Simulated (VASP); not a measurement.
# AlGaN2 (Pmm2) in VASP: notebook, part 2 of 2

VASP 6.6.1. Earlier steps stand in the parts before.

### Step 3. Single point, LDA

Contents of INCAR:

```
SYSTEM = AlGaN2
PREC = Accurate
ENCUT = 520
EDIFF = 1E-6
ISMEAR = 0
SIGMA = 0.02
LREAL = .FALSE.
LASPH = .TRUE.
NELM = 80
ALGO = Normal
ISIF = 2
LWAVE = .FALSE.
LCHARG = .TRUE.
LELF = .TRUE.
LVHAR = .TRUE.
NBANDS = 21
```

Contents of KPOINTS:

```
Automatic mesh
0
G
  8 8 6
  0 0 0
```

Contents of POSCAR:

```
AlGaN2
1.0
    2.9906750082      0.0000000000      0.0000000000
    0.0000000000      3.1032418286      0.0000000000
    0.0000000000      0.0000000000      4.4869246474
Al Ga N
1 1 2
Direct
    0.5000000000      0.5000000000      0.5025341084
    0.0000000000      0.0000000000      0.0031166041
    0.5000000000      0.0000000000      0.7377996916
    0.0000000000      0.5000000000      0.2565495958
```

Potentials or basis: VASP PAW LDA potentials, release 64 (Al, Ga_d, N).

On the command line:

```bash
$ cat potpaw_LDA.64/Al/POTCAR potpaw_LDA.64/Ga_d/POTCAR potpaw_LDA.64/N/POTCAR > POTCAR
$ mpirun -np 1 vasp_std > vasp.out
```

OUTCAR:

```text
SYSTEM = AlGaN2
   PREC = Accurate
   ENCUT = 520
   EDIFF = 1E-6
   ISMEAR = 0
   LREAL = .FALSE.
   LASPH = .TRUE.
   NELM = 80
   ISIF = 2

 ion  position               nearest neighbor table
   1  0.500  0.500  0.503-   4 1.86   4 1.86   3 1.88   3 1.88   2 3.11   2 3.11   2 3.11   2 3.11
                             2 3.11   2 3.11   2 3.11   2 3.11
   2  0.000  0.000  0.003-   3 1.91   3 1.91   4 1.92   4 1.92   1 3.11   1 3.11   1 3.11   1 3.11
                             1 3.11   1 3.11   1 3.11   1 3.11
   3  0.500  0.000  0.738-   1 1.88   1 1.88   2 1.91   2 1.91
   4  0.000  0.500  0.257-   1 1.86   1 1.86   2 1.92   2 1.92

  LATTYP: Found a simple orthorhombic cell.
 ALAT       =     2.9906750082
 B/A-ratio  =     1.0376392688
 C/A-ratio  =     1.5003049931

  Lattice vectors:

 A1 = (   2.9906750082,   0.0000000000,   0.0000000000)
 A2 = (   0.0000000000,   3.1032418286,   0.0000000000)
 A3 = (   0.0000000000,   0.0000000000,   4.4869246474)

Analysis of symmetry for initial positions (statically):
=====================================================================
 Subroutine PRICEL returns:
 Original cell was already a primitive cell.

 Routine SETGRP: Setting up the symmetry group for a
 simple orthorhombic supercell.

 Subroutine GETGRP returns: Found  4 space group operations
 (whereof  4 operations were pure point group operations)
 out of a pool of  8 trial point group operations.

The static configuration has the point symmetry C_2v.

Analysis of symmetry for dynamics (positions and initial velocities):
=====================================================================
 Subroutine PRICEL returns:
 Original cell was already a primitive cell.

 Routine SETGRP: Setting up the symmetry group for a
 simple orthorhombic supercell.

 Subroutine GETGRP returns: Found  4 space group operations
 (whereof  4 operations were pure point group operations)
 out of a pool of  8 trial point group operations.

The dynamic configuration has the point symmetry C_2v.

 Subroutine INISYM returns: Found  4 space group operations
 (whereof  4 operations are pure point group operations),
 and found     1 'primitive' translations

----------------------------------------------------------------------------------------

                                     Primitive cell

  volume of cell :      41.6422

  direct lattice vectors                    reciprocal lattice vectors
     2.990675008  0.000000000  0.000000000     0.334372674  0.000000000  0.000000000
     0.000000000  3.103241829  0.000000000     0.000000000  0.322243658  0.000000000
     0.000000000  0.000000000  4.486924647     0.000000000  0.000000000  0.222869800

  length of vectors
     2.990675008  3.103241829  4.486924647     0.334372674  0.322243658  0.222869800

  position of ions in fractional coordinates (direct lattice)
     0.500000000  0.500000000  0.502534108
     0.000000000  0.000000000  0.003116604
     0.500000000  0.000000000  0.737799692
     0.000000000  0.500000000  0.256549596

  ion indices of the primitive-cell ions
   primitive index   ion index
                 1           1
                 2           2
                 3           3
[... 24 lines left out ...]
 ===========================================

 Found    100 irreducible k-points:

 Following reciprocal coordinates:
            Coordinates               Weight
  0.000000  0.000000  0.000000      1.000000
  0.125000  0.000000  0.000000      2.000000
  0.250000  0.000000  0.000000      2.000000
  0.375000  0.000000  0.000000      2.000000
  0.500000  0.000000  0.000000      1.000000
  0.000000  0.125000  0.000000      2.000000
[... 16 lines left out ...]
  0.250000  0.500000  0.000000      2.000000
  0.375000  0.500000  0.000000      2.000000
 [... further k-points ...]
   k-points           NKPTS =    100   k-points in BZ     NKDIM =    100   number of bands    NBANDS=     21
   number of dos      NEDOS =    301   number of ions     NIONS =      4
   total plane-waves  NPLWV =  20736
   dimension x,y,z NGX =    24 NGY =   24 NGZ =   36
   dimension x,y,z NGXF=    48 NGYF=   48 NGZF=   72
   ions per type =               1   1   2
   NGX,Y,Z   is equivalent  to a cutoff of  13.34, 12.86, 13.34 a.u.
   NGXF,Y,Z  is equivalent  to a cutoff of  26.68, 25.71, 26.68 a.u.
 SYSTEM =  AlGaN2
   PREC   = accura    normal or accurate (medium, high low for compatibility)
   ISTART =      0    job   : 0-new  1-cont  2-samecut
   ICHARG =      2    charge: 1-file 2-atom 10-const
   ISPIN  =      1    spin polarized calculation?
   LNONCOLLINEAR =      F non collinear calculations
   LSORBIT =      F    spin-orbit coupling
   LASPH  =      T    aspherical Exc in radial PAW
   ENCUT  =  520.0 eV  38.22 Ry    6.18 a.u.   5.56  5.77  8.34*2*pi/ulx,y,z
   NELM   =     80;   NELMIN=  2; NELMDL= -5     # of ELM steps
   EDIFF  = 0.1E-05   stopping-criterion for ELM
   LREAL  =      F    real-space projection
   EDIFFG = 0.1E-04   stopping-criterion for IOM
   NSW    =      0    number of steps for IOM
   IBRION =     -1    ionic relax: 0-MD 1-quasi-New 2-CG
   NFREE  =      0    steps in history (QN), initial steepest desc. (CG)
   ISIF   =      2    stress and relaxation
   ISYM   =      2    0-nonsym 1-usesym 2-fastsym
   POTIM  = 0.5000    time-step for ionic-motion
   TEBEG  =    0.0;   TEEND  =   0.0 temperature during run
   PSTRESS=    0.0 pullay stress
   NELECT =      26.0000    total number of electrons
   NUPDOWN=      -1.0000    fix difference up-down
   EMIN   =  10.00;   EMAX   =-10.00  energy-range for DOS
   EFERMI =   0.00;   METHOD = LEGACY
   ISMEAR =     0;   SIGMA  =   0.02  broadening in eV -4-tet -1-fermi 0-gaus
   EFERMI_NEDOS =   21; number of points for ismear=-14 and -15
   IALGO  =     38    algorithm
   IMIX   =      4    mixing-type and parameters
     AMIX     =   0.40;   BMIX     =  1.00
     AMIX_MAG =   1.60;   BMIX_MAG =  1.00
  volume/ion in A,a.u.               =      10.41        70.25
  Fermi-wavevector in a.u.,A,eV,Ry     =   1.399227  2.644155 26.637966  1.957835
  Thomas-Fermi vector in A             =   2.522307
   LORBIT       =      0    0 simple, 1 ext, 2 COOP (PROOUT), +10 PAW based schemes
   GGA     = CA    functional components
   LHFCALC =     F    Hartree Fock is set to
   AEXX    =    0.0000 exact exchange contribution
   IVDW    =     0    specifies the selected vdW correction
   LEPSILON=     F    determine dielectric tensor
   LRPA    =     F    only Hartree local field effects (RPA)
 non-spin polarized calculation
 Gauss-broadening in eV      SIGMA  =   0.02
  energy-cutoff  :      520.00
  volume of cell :       41.64
 maximum number of plane-waves:      1140
 NGX is ok and might be reduce to    24
   NGX = 11   NGY = 11   NGZ = 17

 number of electron      25.9999995 magnetization

 Free energy of the ion-electron system (eV)
  ---------------------------------------------------
  ext. energy  EPLUGINS =         0.00000000
  ---------------------------------------------------
  free energy    TOTEN  =       -30.23854302 eV

  energy without entropy =      -30.23854302  energy(sigma->0) =      -30.23854302

 E-fermi :   6.2511     XC(G=0): -11.9550

 val. band max:        6.1394328752   @ k =   0.0000   0.0000   0.0000
 cond. band min:       9.0410334771   @ k =   0.5000   0.5000   0.0000
 fundamental gap:      2.9016006019
 Fermi energy:         6.2511380706

 k-point     1 :       0.0000    0.0000    0.0000
  band No.  band energies     occupation
      1      -9.8234      2.00000
      2      -8.3148      2.00000
      3      -7.1949      2.00000
      4      -7.1896      2.00000
      5      -7.1552      2.00000
      6      -6.9690      2.00000
[... 565 lines left out ...]
     20      20.1962      0.00000
     21      20.4522      0.00000

 [... further k-points ...]

------------------------ aborting loop because EDIFF is reached ----------------------------------------

  FORCE on cell =-STRESS in cart. coord.  units (eV):
  Direction    XX          YY          ZZ          XY          YZ          ZX
  --------------------------------------------------------------------------------------
  -------------------------------------------------------------------------------------
  Total        3.8126257      0.2268532      0.2682983      0.0000000      0.0000000      0.0000000
  in kB      146.6902103      8.7281430     10.3227378      0.0000000      0.0000000      0.0000000
  external PRESSURE =      55.2470304 kB  Pullay stress =       0.0000000 kB

 VOLUME and BASIS-vectors are now :
 -----------------------------------------------------------------------------
  energy-cutoff  :      520.00
  volume of cell :       41.64
      direct lattice vectors                 reciprocal lattice vectors
     2.990675008  0.000000000  0.000000000     0.334372674  0.000000000  0.000000000
     0.000000000  3.103241829  0.000000000     0.000000000  0.322243658  0.000000000
     0.000000000  0.000000000  4.486924647     0.000000000  0.000000000  0.222869800

 POSITION                                       TOTAL-FORCE (eV/Angst)
 -----------------------------------------------------------------------------------
      1.49534      1.55162      2.25483         0.000000      0.000000      0.010035
      0.00000      0.00000      0.01398         0.000000      0.000000      0.007476
      1.49534      0.00000      3.31045         0.000000      0.000000     -0.040320
      0.00000      1.55162      1.15112         0.000000      0.000000      0.022809
 -----------------------------------------------------------------------------------
    total drift:                               -0.000000      0.000000     -0.000122

  FREE ENERGIE OF THE ION-ELECTRON SYSTEM (eV)
  ---------------------------------------------------
  free  energy   TOTEN  =       -30.2385430155 eV

  energy  without entropy=      -30.2385430155  energy(sigma->0) =      -30.23854302
```

OSZICAR:

```text
N       E                     dE             d eps       ncg     rms          rms(c)
DAV:   1     0.165362265487E+03    0.16536E+03   -0.13001E+04  4830   0.185E+03
DAV:   2    -0.160651969411E+02   -0.18143E+03   -0.17008E+03  4605   0.408E+02
DAV:   3    -0.346610141177E+02   -0.18596E+02   -0.18388E+02  4912   0.103E+02
DAV:   4    -0.351119627895E+02   -0.45095E+00   -0.45029E+00  5045   0.170E+01
DAV:   5    -0.351202598225E+02   -0.82970E-02   -0.82962E-02  4943   0.222E+00    0.118E+01
DAV:   6    -0.303172390354E+02    0.48030E+01   -0.14564E+01  6572   0.546E+01    0.398E+00
DAV:   7    -0.303028279417E+02    0.14411E-01   -0.10462E+00  4480   0.773E+00    0.269E+00
DAV:   8    -0.302512324055E+02    0.51596E-01   -0.19335E-01  5446   0.431E+00    0.956E-01
DAV:   9    -0.302383227686E+02    0.12910E-01   -0.40068E-02  5784   0.300E+00    0.319E-01
DAV:  10    -0.302386274423E+02   -0.30467E-03   -0.59762E-03  4851   0.542E-01    0.112E-01
DAV:  11    -0.302385509611E+02    0.76481E-04   -0.25030E-04  5204   0.119E-01    0.363E-02
DAV:  12    -0.302385425263E+02    0.84348E-05   -0.40555E-05  5501   0.826E-02    0.937E-03
DAV:  13    -0.302385430155E+02   -0.48915E-06   -0.36373E-06  3851   0.123E-02
   1 F= -.30238543E+02 E0= -.30238543E+02  d E =-.832250E-18
```

stdout:

```text
POSCAR found type information on POSCAR AlGaN
 POSCAR found :  3 types and       4 ions
 scaLAPACK will be used
 LDA part: xc-table for (Slater(with rela. corr.)+CA(PZ))
 , standard interpolation
 POSCAR, INCAR and KPOINTS ok, starting setup
 FFT: planning ... GRIDC
 FFT: planning ... GRID_SOFT
 FFT: planning ... GRID
 WAVECAR not read
 entering main loop
```

Run time: 99 s. Hardware: 1 thread of Intel Xeon 8259CL, shared host; peak memory 0.2 GiB.

Results:

| Quantity | Value |
| --- | --- |
| Free energy | -30.2385 eV |
| Pressure | 5.5 GPa |
| Largest force | 0.040 eV/Å |
| Band gap on the k mesh | 2.90 eV (least direct gap 2.94 eV) |

Forces on the atoms (eV/Å):
```
Al   0.000  0.000  0.010
Ga   0.000  0.000  0.007
N    0.000  0.000 -0.040
N    0.000  0.000  0.023
```

Caveat: the stress differs along the axes, from 1 to 15 GPa.

### Step 4. Single point, LDA (uniaxial strain along a: -2.0 %, then relaxed in part)

Contents of INCAR:

```
SYSTEM = AlGaN2
ALGO = Normal
EDIFF = 1E-6
ENCUT = 520
GGA = CA
ISIF = 2
ISMEAR = 0
LASPH = .True.
LCHARG = .False.
LREAL = .False.
LWAVE = .False.
NBANDS = 21
NELM = 80
PREC = Accurate
SIGMA = 0.02
```

Contents of KPOINTS:

```
k-points
0
Gamma
  8 8 6
  0 0 0
```

Contents of POSCAR:

```
AlGaN2
1.0
    3.0529807376      0.0000000000      0.0000000000
    0.0000000000      3.1088688204      0.0000000000
    0.0000000000      0.0000000000      4.4371136459
Al Ga N
1 1 2
Direct
    0.5000000000      0.5000000000      0.5012485388
    0.0000000000      0.0000000000      0.0015197426
    0.5000000000      0.0000000000      0.7389745811
    0.0000000000      0.5000000000      0.2582571374
```

On the command line:

```bash
$ cat potpaw_LDA.64/Al/POTCAR potpaw_LDA.64/Ga_d/POTCAR potpaw_LDA.64/N/POTCAR > POTCAR
$ mpirun -np 1 vasp_std > vasp.out
```

Wall time 1.7 min (1 thread of Intel Xeon 8259CL, shared host); peak memory 0.21 GiB.

The run converged. Its results:

| Item | Value |
| --- | --- |
| Free energy | -30.2955 eV |
| Pressure | 3.1 GPa |
| Largest force | 0.035 eV/Å |
| Band gap on the k mesh | 3.02 eV |

Forces on the atoms (eV/Å):
```
Al   0.000  0.000  0.005
Ga   0.000  0.000  0.004
N    0.000  0.000 -0.035
N    0.000  0.000  0.026
```

Stress tensor (GPa, compression positive):
```
7.44 0.00 0.00
0.00 0.87 0.00
0.00 0.00 0.96
```

Levels at points of the mesh, in eV from the valence-band top:
```csv
k point,band 11,band 12,band 13,band 14,band 15,band 16
"(0.00, 0.00, 0.00)",-0.41,-0.15,0.00,3.02,3.46,7.80
"(0.50, 0.00, 0.00)",-3.16,-1.09,-0.83,7.13,7.24,8.01
"(0.00, 0.50, 0.00)",-3.23,-0.95,-0.65,7.17,7.30,8.28
"(0.50, 0.50, 0.00)",-2.55,-2.53,-2.51,3.08,3.10,6.17
"(0.00, 0.00, 0.50)",-1.55,-1.18,-0.94,5.21,5.30,8.06
"(0.50, 0.00, 0.50)",-1.08,-0.86,-0.71,5.20,6.58,9.14
"(0.00, 0.50, 0.50)",-0.93,-0.84,-0.53,5.35,6.70,9.15
"(0.50, 0.50, 0.50)",-3.49,-3.49,-3.49,5.90,5.96,8.99
```

Caveat: the cell differs from its parent crystal (uniaxial strain along a: -2.0 %, then relaxed in part); the stress differs along the axes, from 1 to 7 GPa. A k mesh can miss the band edges.

### Step 5. Single point, LDA (uniaxial strain along a: -2.0 %)

Contents of INCAR:

```
  ALGO = Normal
  EDIFF = 1E-7
  ENCUT = 520
  ISIF = 2
  ISMEAR = 0
  LASPH = T
  LCHARG = T
  LELF = T
  LREAL = F
  LVHAR = T
  LWAVE = F
  NBANDS = 21
  NELM = 60
  PREC = Accurate
  SIGMA = 0.02
```

Contents of KPOINTS:

```
k-points
0
Gamma
  8 8 6
```

Contents of POSCAR:

```
AlGaN2
1.0
    3.0529807376      0.0000000000      0.0000000000
    0.0000000000      3.1308628993      0.0000000000
    0.0000000000      0.0000000000      4.4062518518
Al Ga N
1 1 2
Direct
    0.5000000000      0.5000000000      0.5000000000
    0.0000000000      0.0000000000      0.0000000000
    0.5000000000      0.0000000000      0.7400513254
    0.0000000000      0.5000000000      0.2599486746
```

On the command line:

```bash
$ cat potpaw_LDA.64/Al/POTCAR potpaw_LDA.64/Ga_d/POTCAR potpaw_LDA.64/N/POTCAR > POTCAR
$ mpirun -np 1 vasp_std > vasp.out
```

Wall time 1.8 min (1 thread of Intel Xeon 8259CL, shared host); peak memory 0.2 GiB.

Results (log left out):

- Free energy: -30.2885 eV
- Pressure: 3.2 GPa
- Largest force: 0.279 eV/Å
- Band gap on the k mesh: 3.04 eV

Forces in eV/Å, atoms in the order of the input:
```
Al   0.000  0.000  0.240
Ga   0.000  0.000  0.279
N    0.000  0.000 -0.272
N    0.000  0.000 -0.247
```

Stress tensor (GPa, compression positive):
```
 9.67  0.00  0.00
 0.00 -2.06  0.00
 0.00  0.00  2.05
```

Levels at points of the mesh, in eV from the valence-band top:
```
           k point  band 11  band 12  band 13  band 14  band 15  band 16
(0.00, 0.00, 0.00)    -0.35    -0.13     0.00     3.04     3.45     7.72
(0.50, 0.00, 0.00)    -3.08    -1.10    -0.84     7.13     7.20     7.94
(0.00, 0.50, 0.00)    -3.16    -0.98    -0.67     7.17     7.34     8.24
(0.50, 0.50, 0.00)    -2.49    -2.47    -2.46     3.11     3.17     6.25
(0.00, 0.00, 0.50)    -1.55    -1.20    -0.94     5.23     5.36     8.08
(0.50, 0.00, 0.50)    -1.07    -0.81    -0.71     5.21     6.58     9.16
(0.00, 0.50, 0.50)    -0.96    -0.73    -0.55     5.41     6.76     9.17
(0.50, 0.50, 0.50)    -3.48    -3.46    -3.46     5.99     6.05     9.02
```

Caveat: the cell differs from its parent crystal (uniaxial strain along a: -2.0 %); the stress differs along the axes, from -2 to 10 GPa. A k mesh can miss the band edges.

### Step 6. Overview

```tsv
cell	gap on the mesh (eV)	pressure (GPa)	largest force (eV/Å)
a = 2.991, b = 3.146, c = 4.428 Å, 4 atoms, atomic positions A	2.93	5.8	0.40
a = 2.991, b = 3.103, c = 4.487 Å, 4 atoms, atomic positions B	2.90	5.5	0.04
a = 3.053, b = 3.109, c = 4.437 Å, 4 atoms, atomic positions A	3.02	3.1	0.04
a = 3.053, b = 3.131, c = 4.406 Å, 4 atoms, atomic positions C	3.04	3.2	0.28
```

Alike in all rows: task single point; level LDA; potentials or basis VASP PAW LDA potentials, release 64 (Al, Ga_d, N); no spin polarisation; k mesh 8 × 8 × 6; cutoff (eV) 520; smearing gaussian 0.02 eV.

Caveats: the stress differs along the axes, from -4 to 18 GPa (at least some runs); the stress differs along the axes, from 1 to 15 GPa (at least some runs); the stress differs along the axes, from 1 to 7 GPa (at least some runs); the stress differs along the axes, from -2 to 10 GPa (at least some runs).

Absolute energies hang on the potentials; compare differences alone.
